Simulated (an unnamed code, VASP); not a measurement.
## Two plane-wave programs on H5Pt2

INCAR

```
SYSTEM = H5Pt2
PREC = Accurate
ENCUT = 600
EDIFF = 1E-7
ISMEAR = 0
SIGMA = 0.1
LREAL = .FALSE.
LASPH = .TRUE.
NELM = 100
ALGO = Normal
ISIF = 3
LWAVE = .FALSE.
LCHARG = .FALSE.
GGA = PE
IBRION = 2
NSW = 100
EDIFFG = -0.01
```

The input KPOINTS:

```
Automatic mesh
0
G
  10 10 10
  0 0 0
```

Contents of POSCAR:

```
H5Pt2
1.0
    3.9846989085      0.0000000000      0.0000000000
    0.0000000000      3.9846989085      0.0000000000
    0.0000000000      0.0000000000      4.3197138028
H Pt
5 2
Direct
    0.7521031853      0.7521031853      0.8905481534
    0.2478968147      0.2478968147      0.8905481534
    0.2478968147      0.7521031853      0.8905481534
    0.7521031853      0.2478968147      0.8905481534
    0.5000000000      0.5000000000      0.3029206433
    0.5000000000      0.0000000000      0.1192405965
    0.0000000000      0.5000000000      0.1192405965
```

Input for the unnamed code:

```yaml
crystal:
  lattice:
    - [3.9846989085, 0.0, 0.0]
    - [0.0, 3.9846989085, 0.0]
    - [0.0, 0.0, 4.3197138028]
  atoms:
    - { symbol: H, position: [0.7521031853, 0.7521031853, 0.8905481534] }
    - { symbol: H, position: [0.2478968147, 0.2478968147, 0.8905481534] }
    - { symbol: H, position: [0.2478968147, 0.7521031853, 0.8905481534] }
    - { symbol: H, position: [0.7521031853, 0.2478968147, 0.8905481534] }
    - { symbol: H, position: [0.5, 0.5, 0.3029206433] }
    - { symbol: Pt, position: [0.5, 0.0, 0.1192405965] }
    - { symbol: Pt, position: [0.0, 0.5, 0.1192405965] }
basis:
  ecutwfc: 420
kpoints:
  mp_grid: { grid: [10, 10, 10] }
hamiltonian:
  xc: pbe
scf:
  occupations: { method: gaussian, width: 0.1 }
output:
  forces: true
  stress: true
  eigenvalues: true
relax:
  adjacent_minimum: "off"
  f_tol: 0.01
  max_steps: 80
  cell: { stress_tol: 0.05 }
```

Alike in both runs: task relaxation of cell and atoms; functional PBE; k mesh 10 × 10 × 10; occupations gaussian, width 0.1 eV; no spin polarisation.

|  | VASP | unnamed code |
| --- | --- | --- |
| version | VASP 6.6.1 | unnamed code |
| potentials or method | VASP PAW PBE potentials, release 64 (H, Pt) | scalar-relativistic, plane waves, PAW |
| plane-wave cutoff (eV) | 600 | 420 |
| valence electrons in the cell | 25 | 41 |

The unnamed code gave:

```
gap on the k mesh at the Fermi level, each at its own relaxed structure (eV)  : none
relaxed volume (Å³/atom)                                                      : 9.27
relaxed length of the cell vector where the two differ most in proportion (Å) : 4.082
```

Q: Estimate VASP's values.

A: gap on the k mesh at the Fermi level, each at its own relaxed structure (eV): none; relaxed volume (Å³/atom): 9.25; relaxed length of the cell vector where the two differ most in proportion (Å): 4.079.

A gap of «none» marks a metal or a gap that the smearing closes. VASP's potentials hold 25 valence electrons a cell and the unnamed code's 41, so a difference there can come from the potentials and not from the codes.

Neither program's run includes spin-orbit coupling.

Cost of the runs:

- unnamed code: 190 s of wall time on 1 thread of an Arm Neoverse V2, started by `dft run input.yaml --threads 1 --pin off --max-ram 2560MiB --backend cpu --events-out ev --progress --plain --runs-dir out`.

Each run was timed once on a shared host, so it is rough. The unnamed code's time covers its whole relaxation, of 10 steps. The unnamed code was a development build.
